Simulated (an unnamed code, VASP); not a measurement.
# Two plane-wave programs on K

```xyz
1
Lattice="0.0000 2.5240 2.5240 2.5240 0.0000 2.5240 2.5240 2.5240 0.0000" Properties=species:S:1:pos:R:3 pbc="T T T"
K     0.0000    0.0000    0.0000
```

Alike in both runs: task relaxation of cell and atoms; functional PBEsol; k mesh 18 × 18 × 18; occupations fermi-dirac, width 0.1 eV; no spin polarisation.

```csv
,VASP,unnamed code
version,VASP 6.6.1,unnamed code
potentials or method,"VASP PAW PBE potentials, release 64 (K_sv)","PAW with the unnamed code's default frozen-core files, scalar-relativistic"
plane-wave cutoff (eV),600,420
valence electrons in the cell,9,9
```

The unnamed code gave:

```
relaxed volume (Å³/atom)                                     : 71.28
relaxed cell length with the largest relative difference (Å) : 4.654
```

Estimate VASP's values.

relaxed volume (Å³/atom): 70.39; relaxed cell length with the largest relative difference (Å): 4.635.

VASP's potentials were made for PBE, not for PBEsol.

Noted on VASP's run: the volume moved by over 15 %.

Cost of the runs:

- unnamed code: 46 s of wall time on 1 thread of an Arm Neoverse V1, started by `dft run input.yaml --threads 1 --pin off --max-ram 3072MiB --backend cpu --events-out ev --progress --plain --runs-dir out`.

Each run was timed once on a host shared with other jobs, which can slow it. The unnamed code's time covers its whole relaxation, of 11 steps. The unnamed code was a development build. These times show the scale of the cost.
